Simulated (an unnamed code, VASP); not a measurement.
## Nb: VASP beside the unnamed code

File INCAR:

```
ALGO = Normal
EDIFF = 1E-7
EDIFFG = -0.04
ENCUT = 600
GGA = PE
IBRION = 2
ISIF = 3
ISMEAR = 0
LASPH = True
LCHARG = False
LREAL = False
LWAVE = False
NELM = 60
NSW = 90
PREC = Accurate
SIGMA = 0.1
```

File KPOINTS:

```
k-points
0
Gamma
  6 6 4
```

Contents of POSCAR:

```
Nb
1.0
    3.7323992355      0.0000000000      0.0000000000
   -1.8661996178      3.2323525551      0.0000000000
    0.0000000000      0.0000000000      6.1584587387
Nb
4
Direct
    0.3333333333      0.6666666667      0.4375000000
    0.6666666667      0.3333333333      0.9375000000
    0.6666666667      0.3333333333      0.5625000000
    0.3333333333      0.6666666667      0.0625000000
```

Input for the unnamed code:

```yaml
crystal:
  lattice:
    - [3.7323992355, 0.0, 0.0]
    - [-1.8661996178, 3.2323525551, 0.0]
    - [0.0, 0.0, 6.1584587387]
  atoms:
    - { symbol: Nb, position: [0.3333333333, 0.6666666667, 0.4375] }
    - { symbol: Nb, position: [0.6666666667, 0.3333333333, 0.9375] }
    - { symbol: Nb, position: [0.6666666667, 0.3333333333, 0.5625] }
    - { symbol: Nb, position: [0.3333333333, 0.6666666667, 0.0625] }
basis:
  ecutwfc: 420
kpoints:
  mp_grid: { grid: [6, 6, 4] }
hamiltonian:
  xc: pbe
scf:
  occupations: { method: gaussian, width: 0.1 }
  lower_state_search: "off"
output:
  forces: true
  stress: true
  eigenvalues: true
relax:
  adjacent_minimum: "off"
  f_tol: 0.04
  max_steps: 70
  cell: { stress_tol: 0.4 }
```

Alike in both runs: task relaxation of cell and atoms; functional PBE; k mesh 6 × 6 × 4; occupations gaussian, width 0.1 eV; no spin polarisation.

```csv
,VASP,unnamed code
version,VASP 6.6.1,unnamed code
potentials or method,"VASP PAW PBE potentials, release 64 (Nb_sv), cutoff 600 eV","scalar-relativistic, plane waves, PAW"
valence electrons in the cell,52,52
```

The unnamed code gave:

- gap on the k mesh at the Fermi level, each at its own relaxed structure (eV): none
- relaxed volume (Å³/atom): 19.15
- relaxed length of the cell vector where the two differ most in proportion (Å): 9.415

Task: What did VASP give for the same quantities?

Result: gap on the k mesh at the Fermi level, each at its own relaxed structure (eV): none; relaxed volume (Å³/atom): 24.10; relaxed length of the cell vector where the two differ most in proportion (Å): 5.367.

A gap of «none» marks a metal or a gap that the smearing closes. One of these differences is far larger than is usual between the two programs; its cause wasn't traced.

Noted on VASP's run: the volume moved by over 15 %.
